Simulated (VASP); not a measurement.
# Si53Ge (a cell with a defect) in VASP: electric field gradients with PBE

Aim: the electric field gradients of Si53Ge (a cell with a defect) with PBE.

Program: VASP 6.6.1. These are calculated values, not measurements. Logs are shortened: lines on timing, memory, paths and dates and some standing lists are left out, and cuts for length are marked.

**1. The cell of the first run**

The cell holds a defect, 54 atoms: a = 11.513 Å, b = 11.513 Å, c = 11.513 Å, α = 60.00°, β = 60.00°, γ = 60.00°.

**2. Electric field gradients, PBE**

File INCAR:

```
SYSTEM = Si53Ge
ALGO = Normal
EDIFF = 1E-8
ENCUT = 520
GGA = PE
ISIF = 2
ISMEAR = -1
LASPH = .TRUE.
LCHARG = .FALSE.
LEFG = .TRUE.
LREAL = Auto
LWAVE = .FALSE.
NBANDS = 146
NELM = 100
PREC = Accurate
SIGMA = 0.01
```

File KPOINTS:

```
k-points
0
G
  2 2 2
  0 0 0
```

File POSCAR:

```
Si53Ge
1.0
    0.0000000000      8.1406800000      8.1406800000
    8.1406800000      0.0000000000      8.1406800000
    8.1406800000      8.1406800000      0.0000000000
Ge Si
1 53
Direct
    0.2500000000      0.2500000000      0.2500000000
    0.2500000000      0.2500000000      0.5833333333
    0.2500000000      0.2500000000      0.9166666667
    0.2500000000      0.5833333333      0.2500000000
    0.2500000000      0.5833333333      0.5833333333
    0.2500000000      0.5833333333      0.9166666667
    0.2500000000      0.9166666667      0.2500000000
    0.2500000000      0.9166666667      0.5833333333
    0.2500000000      0.9166666667      0.9166666667
    0.5833333333      0.2500000000      0.2500000000
    0.5833333333      0.2500000000      0.5833333333
    0.5833333333      0.2500000000      0.9166666667
    0.5833333333      0.5833333333      0.2500000000
    0.5833333333      0.5833333333      0.5833333333
    0.5833333333      0.5833333333      0.9166666667
    0.5833333333      0.9166666667      0.2500000000
    0.5833333333      0.9166666667      0.5833333333
    0.5833333333      0.9166666667      0.9166666667
    0.9166666667      0.2500000000      0.2500000000
    0.9166666667      0.2500000000      0.5833333333
    0.9166666667      0.2500000000      0.9166666667
    0.9166666667      0.5833333333      0.2500000000
    0.9166666667      0.5833333333      0.5833333333
    0.9166666667      0.5833333333      0.9166666667
    0.9166666667      0.9166666667      0.2500000000
    0.9166666667      0.9166666667      0.5833333333
    0.9166666667      0.9166666667      0.9166666667
    0.1666666667      0.1666666667      0.1666666667
    0.1666666667      0.1666666667      0.5000000000
    0.1666666667      0.1666666667      0.8333333333
    0.1666666667      0.5000000000      0.1666666667
    0.1666666667      0.5000000000      0.5000000000
    0.1666666667      0.5000000000      0.8333333333
    0.1666666667      0.8333333333      0.1666666667
    0.1666666667      0.8333333333      0.5000000000
    0.1666666667      0.8333333333      0.8333333333
    0.5000000000      0.1666666667      0.1666666667
    0.5000000000      0.1666666667      0.5000000000
    0.5000000000      0.1666666667      0.8333333333
    0.5000000000      0.5000000000      0.1666666667
    0.5000000000      0.5000000000      0.5000000000
    0.5000000000      0.5000000000      0.8333333333
    0.5000000000      0.8333333333      0.1666666667
    0.5000000000      0.8333333333      0.5000000000
    0.5000000000      0.8333333333      0.8333333333
    0.8333333333      0.1666666667      0.1666666667
    0.8333333333      0.1666666667      0.5000000000
    0.8333333333      0.1666666667      0.8333333333
    0.8333333333      0.5000000000      0.1666666667
    0.8333333333      0.5000000000      0.5000000000
    0.8333333333      0.5000000000      0.8333333333
    0.8333333333      0.8333333333      0.1666666667
    0.8333333333      0.8333333333      0.5000000000
    0.8333333333      0.8333333333      0.8333333333
```

Potentials or basis: VASP PAW PBE potentials, release 64 (Ge_d, Si).

Started as:

```console
> cat potpaw_PBE.64/Ge_d/POTCAR potpaw_PBE.64/Si/POTCAR > POTCAR
> mpirun -np 1 vasp_std > vasp.out
```

OUTCAR:

```text
SYSTEM = Si53Ge
   EDIFF = 1E-8
   ENCUT = 520
   GGA = PE
   ISIF = 2
   ISMEAR = -1
   LASPH = .TRUE.
   LREAL = Auto
   NELM = 100
   PREC = Accurate

 ion  position               nearest neighbor table
   1  0.250  0.250  0.250-  28 2.35  29 2.35  31 2.35  37 2.35
   2  0.250  0.250  0.583-  29 2.35  30 2.35  32 2.35  38 2.35
   3  0.250  0.250  0.917-  28 2.35  30 2.35  33 2.35  39 2.35
   4  0.250  0.583  0.250-  31 2.35  32 2.35  34 2.35  40 2.35
   5  0.250  0.583  0.583-  32 2.35  33 2.35  35 2.35  41 2.35
   6  0.250  0.583  0.917-  31 2.35  33 2.35  36 2.35  42 2.35
[... 46 lines left out ...]
  53  0.833  0.833  0.500-  17 2.35  23 2.35  25 2.35  26 2.35
  54  0.833  0.833  0.833-  18 2.35  24 2.35  26 2.35  27 2.35

  LATTYP: Found a face centered cubic cell.
 ALAT       =    16.2813600000

  Lattice vectors:

 A1 = (   0.0000000000,   8.1406800000,   8.1406800000)
 A2 = (   8.1406800000,   0.0000000000,   8.1406800000)
 A3 = (   8.1406800000,   8.1406800000,   0.0000000000)

Analysis of symmetry for initial positions (statically):
=====================================================================
 Subroutine PRICEL returns:
 Original cell was already a primitive cell.

 Routine SETGRP: Setting up the symmetry group for a
 face centered cubic supercell.

 Subroutine GETGRP returns: Found 24 space group operations
 (whereof 24 operations were pure point group operations)
 out of a pool of 48 trial point group operations.

The static configuration has the point symmetry T_d .

Analysis of symmetry for dynamics (positions and initial velocities):
=====================================================================
 Subroutine PRICEL returns:
 Original cell was already a primitive cell.

 Routine SETGRP: Setting up the symmetry group for a
 face centered cubic supercell.

 Subroutine GETGRP returns: Found 24 space group operations
 (whereof 24 operations were pure point group operations)
 out of a pool of 48 trial point group operations.

The dynamic configuration has the point symmetry T_d .

 Subroutine INISYM returns: Found 24 space group operations
 (whereof 24 operations are pure point group operations),
 and found     1 'primitive' translations

----------------------------------------------------------------------------------------

                                     Primitive cell

  volume of cell :    1078.9766

  direct lattice vectors                    reciprocal lattice vectors
     0.000000000  8.140680000  8.140680000    -0.061419931  0.061419931  0.061419931
     8.140680000  0.000000000  8.140680000     0.061419931 -0.061419931  0.061419931
     8.140680000  8.140680000  0.000000000     0.061419931  0.061419931 -0.061419931

  length of vectors
    11.512660063 11.512660063 11.512660063     0.106382440  0.106382440  0.106382440

  position of ions in fractional coordinates (direct lattice)
     0.250000000  0.250000000  0.250000000
     0.250000000  0.250000000  0.583333333
     0.250000000  0.250000000  0.916666667
     0.250000000  0.583333333  0.250000000
     0.250000000  0.583333333  0.583333333
     0.250000000  0.583333333  0.916666667
[... 46 lines left out ...]
     0.833333333  0.833333333  0.500000000
     0.833333333  0.833333333  0.833333333

  ion indices of the primitive-cell ions
   primitive index   ion index
                 1           1
                 2           2
                 3           3
                 4           4
                 5           5
                 6           6
[... 46 lines left out ...]
                53          53
                54          54

[... 54 lines left out ...]
   NFREE  =      0    steps in history (QN), initial steepest desc. (CG)
   ISIF   =      2    stress and relaxation
   ISYM   =      2    0-nonsym 1-usesym 2-fastsym
   POTIM  = 0.5000    time-step for ionic-motion
   TEBEG  =    0.0;   TEEND  =   0.0 temperature during run
   PSTRESS=    0.0 pullay stress
   NELECT =     226.0000    total number of electrons
   NUPDOWN=      -1.0000    fix difference up-down
   EMIN   =  10.00;   EMAX   =-10.00  energy-range for DOS
   EFERMI =   0.00;   METHOD = LEGACY
   ISMEAR =    -1;   SIGMA  =   0.01  broadening in eV -4-tet -1-fermi 0-gaus
   EFERMI_NEDOS =   21; number of points for ismear=-14 and -15
   IALGO  =     38    algorithm
   IMIX   =      4    mixing-type and parameters
     AMIX     =   0.40;   BMIX     =  1.00
     AMIX_MAG =   1.60;   BMIX_MAG =  1.00
  volume/ion in A,a.u.               =      19.98       134.84
  Fermi-wavevector in a.u.,A,eV,Ry     =   0.972240  1.837268 12.860924  0.945251
  Thomas-Fermi vector in A             =   2.102523
   LORBIT       =      0    0 simple, 1 ext, 2 COOP (PROOUT), +10 PAW based schemes
   GGA     = PE    functional components
   LHFCALC =     F    Hartree Fock is set to
   AEXX    =    0.0000 exact exchange contribution
   IVDW    =     0    specifies the selected vdW correction
   LEPSILON=     F    determine dielectric tensor
   LRPA    =     F    only Hartree local field effects (RPA)
 non-spin polarized calculation
  energy-cutoff  :      520.00
  volume of cell :     1078.98
 maximum number of plane-waves:     29123
 NGX is ok and might be reduce to    90

 number of electron     226.0000007 magnetization

 Free energy of the ion-electron system (eV)
  ---------------------------------------------------
  ext. energy  EPLUGINS =         0.00000000
  ---------------------------------------------------
  free energy    TOTEN  =      -291.11511247 eV

  energy without entropy =     -291.11511247  energy(sigma->0) =     -291.11511247

 E-fermi :   6.1353     XC(G=0):  -9.4327

 val. band max:        5.8614793465   @ k =   0.0000   0.0000   0.0000
 cond. band min:       6.5458087392   @ k =   0.0000   0.0000   0.0000
 fundamental gap:      0.6843293927
 Fermi energy:         6.1352760887

 k-point     1 :       0.0000    0.0000    0.0000
  band No.  band energies     occupation
      1     -18.2989      2.00000
      2     -18.2989      2.00000
      3     -18.2989      2.00000
      4     -18.2687      2.00000
      5     -18.2687      2.00000
      6      -6.1545      2.00000
[... 373 lines left out ...]
    124       7.8940      0.00000
    125       7.9483      0.00000
 [bands above 125 left out]

------------------------ aborting loop because EDIFF is reached ----------------------------------------

  FORCE on cell =-STRESS in cart. coord.  units (eV):
  Direction    XX          YY          ZZ          XY          YZ          ZX
  --------------------------------------------------------------------------------------
  -------------------------------------------------------------------------------------
  Total       16.3660285     16.3660285     16.3660285      0.0000000      0.0000000      0.0000000
  in kB       24.3019902     24.3019902     24.3019902      0.0000000      0.0000000      0.0000000
  external PRESSURE =      24.3019902 kB  Pullay stress =       0.0000000 kB

 VOLUME and BASIS-vectors are now :
 -----------------------------------------------------------------------------
  energy-cutoff  :      520.00
  volume of cell :     1078.98
      direct lattice vectors                 reciprocal lattice vectors
     0.000000000  8.140680000  8.140680000    -0.061419931  0.061419931  0.061419931
     8.140680000  0.000000000  8.140680000     0.061419931 -0.061419931  0.061419931
     8.140680000  8.140680000  0.000000000     0.061419931  0.061419931 -0.061419931

 POSITION                                       TOTAL-FORCE (eV/Angst)
 -----------------------------------------------------------------------------------
      4.07034      4.07034      4.07034        -0.000000     -0.000000     -0.000000
      6.78390      6.78390      4.07034        -0.000533     -0.000533     -0.013010
      9.49746      9.49746      4.07034         0.000533      0.000533     -0.013010
      6.78390      4.07034      6.78390        -0.000533     -0.013010     -0.000533
      9.49746      6.78390      6.78390        -0.001052      0.001052      0.001052
     12.21102      9.49746      6.78390         0.013010      0.000533     -0.000533
[... 46 lines left out ...]
     10.85424     10.85424     13.56780        -0.000629     -0.000629      0.000629
     13.56780     13.56780     13.56780         0.000629      0.000629      0.000629
 -----------------------------------------------------------------------------------
    total drift:                               -0.000002     -0.000002     -0.000002

  FREE ENERGIE OF THE ION-ELECTRON SYSTEM (eV)
  ---------------------------------------------------
  free  energy   TOTEN  =      -291.1151124667 eV

  energy  without entropy=     -291.1151124667  energy(sigma->0) =     -291.11511247

 Electric field gradients (V/A^2)
---------------------------------------------------------------------
 ion       V_xx      V_yy      V_zz      V_xy      V_xz      V_yz
---------------------------------------------------------------------
   1      -0.000    -0.000    -0.000    -0.005    -0.005    -0.005
   2      -0.007    -0.007     0.014    -0.281    -0.108    -0.108
   3      -0.007    -0.007     0.014    -0.281     0.108     0.108
   4      -0.007     0.014    -0.007    -0.108    -0.281    -0.108
   5      -0.000     0.000     0.000     0.019     0.019    -0.019
   6       0.014    -0.007    -0.007    -0.108     0.108     0.282
[... 46 lines left out ...]
  53       0.000     0.000    -0.000    -0.015     0.015     0.015
  54      -0.000     0.000    -0.000    -0.015    -0.015    -0.015
---------------------------------------------------------------------

 Electric field gradients after diagonalization (V/A^2)
 (convention: |V_zz| > |V_xx| > |V_yy|)
----------------------------------------------------------------------
 ion       V_xx      V_yy      V_zz     asymmetry (V_yy - V_xx)/ V_zz
----------------------------------------------------------------------
   1       0.005     0.005    -0.011       0.000
   2       0.274     0.078    -0.352       0.558
   3       0.274     0.078    -0.352       0.556
   4       0.274     0.078    -0.352       0.558
   5       0.019     0.019    -0.039       0.006
   6       0.274     0.078    -0.353       0.557
[... 46 lines left out ...]
  53       0.015     0.015    -0.030       0.008
  54       0.015     0.015    -0.030       0.000
----------------------------------------------------------------------

           NMR quadrupolar parameters

 Cq : quadrupolar parameter    Cq=e*Q*V_zz/h
 eta: asymmetry parameters     (V_yy - V_xx)/ V_zz
 Q  : nuclear electric quadrupole moment in mb (millibarn)
----------------------------------------------------------------------
 ion       Cq(MHz)       eta       Q (mb)
----------------------------------------------------------------------
   1      -0.000       0.000       1.000
   2      -0.001       0.558       1.000
   3      -0.001       0.556       1.000
   4      -0.001       0.558       1.000
   5      -0.000       0.006       1.000
   6      -0.001       0.557       1.000
[... 46 lines left out ...]
  53      -0.000       0.008       1.000
  54      -0.000       0.000       1.000
----------------------------------------------------------------------
```

Run time: 25 min. Hardware: 1 thread of AMD EPYC 7R13 (Zen 3), shared host; peak memory 1.4 GiB.

Results:

```
Free energy                             : -291.1151 eV
Pressure                                : 2.4 GPa
Largest force                           : 0.487 eV/Å
Band gap on the k mesh                  : 0.68 eV
Largest electric field gradient by atom : Ge -0.0; Si -0.4, -0.0, +0.0, +3.6, -0.1 (each value once) V/Å²
```

Forces on the atoms (eV/Å):
```
Ge   0.000  0.000  0.000
Si  -0.001 -0.001 -0.013
Si   0.001  0.001 -0.013
Si  -0.001 -0.013 -0.001
Si  -0.001  0.001  0.001
Si   0.013  0.001 -0.001
Si   0.001 -0.013  0.001
Si   0.013 -0.001  0.001
Si   0.000  0.000  0.000
Si  -0.013 -0.001 -0.001
Si   0.001 -0.001  0.001
Si   0.001  0.013 -0.001
Si   0.001  0.001 -0.001
Si  -0.001 -0.001 -0.001
Si   0.000  0.000  0.001
Si   0.001 -0.001  0.013
Si   0.000  0.001  0.000
Si  -0.001  0.000  0.000
Si  -0.013  0.001  0.001
Si  -0.001  0.013  0.001
Si   0.000  0.000  0.000
Si  -0.001  0.001  0.013
Si   0.001  0.000  0.000
Si   0.000 -0.001  0.000
Si   0.000  0.000  0.000
Si   0.000  0.000 -0.001
Si   0.000  0.000  0.000
Si  -0.281 -0.281 -0.281
Si   0.281  0.281 -0.281
Si   0.000  0.000  0.001
Si   0.281 -0.281  0.281
Si   0.000  0.000  0.000
Si   0.000  0.000  0.000
Si   0.000  0.001  0.000
Si   0.000  0.000  0.000
Si  -0.001  0.000  0.000
Si  -0.281  0.281  0.281
Si   0.000  0.000  0.000
Si   0.000  0.000  0.000
Si   0.000  0.000  0.000
Si   0.000  0.000  0.000
Si   0.000  0.000  0.000
Si   0.000  0.000  0.000
Si   0.000  0.000  0.000
Si   0.001 -0.001 -0.001
Si   0.001  0.000  0.000
Si   0.000  0.000  0.000
Si   0.000 -0.001  0.000
Si   0.000  0.000  0.000
Si   0.000  0.000  0.000
Si  -0.001  0.001 -0.001
Si   0.000  0.000 -0.001
Si  -0.001 -0.001  0.001
Si   0.001  0.001  0.001
```

Levels at points of the mesh, in eV from the valence-band top:
```
           k point  band 109  band 110  band 111  band 112  band 113  band 114  band 115  band 116  band 117  band 118
(0.00, 0.00, 0.00)     -0.99     -0.99      0.00      0.00      0.00      0.68      0.72      0.72      0.73      0.73
(0.50, 0.00, 0.00)     -1.21     -0.46     -0.46     -0.45     -0.45      1.04      1.05      1.05      1.05      1.07
(0.50, 0.50, 0.00)     -1.20     -0.58     -0.57     -0.56     -0.56      0.69      0.71      1.69      1.71      2.02
```

Electric field gradients, principal values (V/Å²):
| atom | least | middle | greatest (by size) |
| --- | --- | --- | --- |
| 1 Ge | 0.005 | 0.005 | -0.011 |
| 2 Si | 0.078 | 0.274 | -0.352 |
| 3 Si | 0.078 | 0.274 | -0.352 |
| 4 Si | 0.078 | 0.274 | -0.352 |
| 5 Si | 0.019 | 0.019 | -0.039 |
| 6 Si | 0.078 | 0.274 | -0.353 |
| 7 Si | 0.078 | 0.274 | -0.352 |
| 8 Si | 0.078 | 0.274 | -0.353 |
| 9 Si | -0.008 | -0.008 | 0.017 |
| 10 Si | 0.078 | 0.274 | -0.352 |
| 11 Si | 0.019 | 0.019 | -0.039 |
| 12 Si | 0.078 | 0.274 | -0.353 |
| 13 Si | 0.019 | 0.019 | -0.039 |
| 14 Si | 0.019 | 0.019 | -0.038 |
| 15 Si | -0.004 | -0.010 | 0.014 |
| 16 Si | 0.078 | 0.274 | -0.353 |
| 17 Si | -0.004 | -0.010 | 0.014 |
| 18 Si | -0.004 | -0.010 | 0.014 |
| 19 Si | 0.078 | 0.274 | -0.352 |
| 20 Si | 0.078 | 0.274 | -0.353 |
| 21 Si | -0.008 | -0.008 | 0.017 |
| 22 Si | 0.078 | 0.274 | -0.353 |
| 23 Si | -0.004 | -0.010 | 0.014 |
| 24 Si | -0.004 | -0.010 | 0.014 |
| 25 Si | -0.008 | -0.008 | 0.017 |
| 26 Si | -0.004 | -0.010 | 0.014 |
| 27 Si | -0.008 | -0.008 | 0.017 |
| 28 Si | -1.780 | -1.780 | 3.561 |
| 29 Si | -1.780 | -1.780 | 3.561 |
| 30 Si | 0.046 | 0.081 | -0.127 |
| 31 Si | -1.780 | -1.780 | 3.561 |
| 32 Si | 0.011 | 0.058 | -0.070 |
| 33 Si | 0.011 | 0.058 | -0.069 |
| 34 Si | 0.046 | 0.081 | -0.127 |
| 35 Si | 0.011 | 0.058 | -0.069 |
| 36 Si | 0.046 | 0.081 | -0.127 |
| 37 Si | -1.780 | -1.780 | 3.561 |
| 38 Si | 0.011 | 0.058 | -0.070 |
| 39 Si | 0.011 | 0.058 | -0.069 |
| 40 Si | 0.011 | 0.058 | -0.070 |
| 41 Si | 0.000 | 0.000 | 0.000 |
| 42 Si | 0.011 | 0.058 | -0.070 |
| 43 Si | 0.011 | 0.058 | -0.069 |
| 44 Si | 0.011 | 0.058 | -0.070 |
| 45 Si | 0.015 | 0.015 | -0.030 |
| 46 Si | 0.046 | 0.081 | -0.127 |
| 47 Si | 0.011 | 0.058 | -0.069 |
| 48 Si | 0.046 | 0.081 | -0.127 |
| 49 Si | 0.011 | 0.058 | -0.069 |
| 50 Si | 0.011 | 0.058 | -0.070 |
| 51 Si | 0.015 | 0.015 | -0.030 |
| 52 Si | 0.046 | 0.081 | -0.127 |
| 53 Si | 0.015 | 0.015 | -0.030 |
| 54 Si | 0.015 | 0.015 | -0.030 |

Caveat: without QUAD_EFG the Cq values of the log hold for a quadrupole moment of 1 mb, not for the nuclei.
